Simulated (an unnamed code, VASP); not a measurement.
Two plane-wave programs on GaAs

```
CELL_PARAMETERS angstrom
0.02148 2.81856 2.81856
2.81856 0.02148 2.81856
2.81856 2.81856 0.02148
ATOMIC_POSITIONS crystal
Ga 0.00000 0.00000 0.00000
As 0.25000 0.25000 0.25000
```

Alike in both runs: task relaxation of the atoms; functional LDA; k mesh 10 × 10 × 10; no spin polarisation.

```csv
,VASP,unnamed code
version,VASP 6.6.1,unnamed code
potentials or method,"VASP PAW LDA potentials, release 64 (Ga_d, As)","scalar-relativistic, plane waves, PAW"
plane-wave cutoff (eV),450,420
occupations,"gaussian, width 0.01 eV",fixed
valence electrons in the cell,18,28
```

VASP gave:

| Quantity | Value |
| --- | --- |
| gap on the k mesh at the Fermi level, each at its own relaxed structure (eV) | 0.45 |

Which values does the unnamed code return?

gap on the k mesh at the Fermi level, each at its own relaxed structure (eV): 0.40.

LDA's correlation is that of Perdew and Zunger in VASP and of Perdew and Wang (1992) in the unnamed code. VASP's potentials hold 18 valence electrons a cell and the unnamed code's 28, so a difference there can come from the potentials and not from the codes. The unnamed code's warnings: stress scf threshold loose.

Time and hardware:

- unnamed code: 8.3 s of wall time on 8 threads of an Arm Neoverse N1, started by `dft run input.yaml --threads 8 --pin off --max-ram 12288MiB --backend cpu --events-out ev --progress --plain --runs-dir out`.

Each run was timed once on a shared host, so it is rough. The unnamed code's time covers its whole relaxation, of 4 steps. The unnamed code was a development build.
